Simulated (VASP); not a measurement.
Runs of VASP 6.6.1 on ScInSbP3. The structure is that of space group P4/mmm (No. 123), or close to it. The cells are those of the table. The cell was generated, and may not be a known phase.

```tsv
task	spin	cell	k mesh	cutoff (eV)	gap on the mesh (eV)	pressure (GPa)
single point	collinear	a = 4.966, b = 4.966, c = 5.817 Å, 6 atoms	4 × 4 × 4	520	none	-0.1
single point	off	a = 4.995, b = 4.995, c = 5.876 Å, 6 atoms	4 × 4 × 4	520	none	(a)
single point	off	a = 5.000, b = 5.000, c = 5.761 Å, 6 atoms	8 × 8 × 8	520	none	0.1
single point	off	a = 4.966, b = 4.966, c = 5.817 Å, 6 atoms	4 × 4 × 4	520	none	-0.1
relaxation of cell and atoms	off	relaxed from a = 4.995, b = 4.995, c = 5.876 Å, 6 atoms	4 × 4 × 4	600	none	0.0
```

Alike in all rows: level PBE; potentials or basis VASP PAW PBE potentials, release 64 (Sc_sv, In_d, Sb, P); smearing gaussian 0.1 eV.

Q: Fill in the values left out.

A: (a) -1.2.

Caveats: spin-orbit coupling is left out, which moves the levels of the heavy elements.

A k mesh can miss the band edges, and the runs leave out spin-orbit coupling on In, Sb.

A gap of «none» marks levels without a gap at the run's occupations.

Wall times with 6 atoms in the input: PBE cell relaxation, 3 min; PBE single point (4 runs), 89 s to 9.6 min each. They ran on one MPI rank of virtual AMD Turin. Launch command: `mpirun -np 1 vasp_std > vasp.out`. Each time covers all that its run computed. The hosts were shared, so the times are rough.
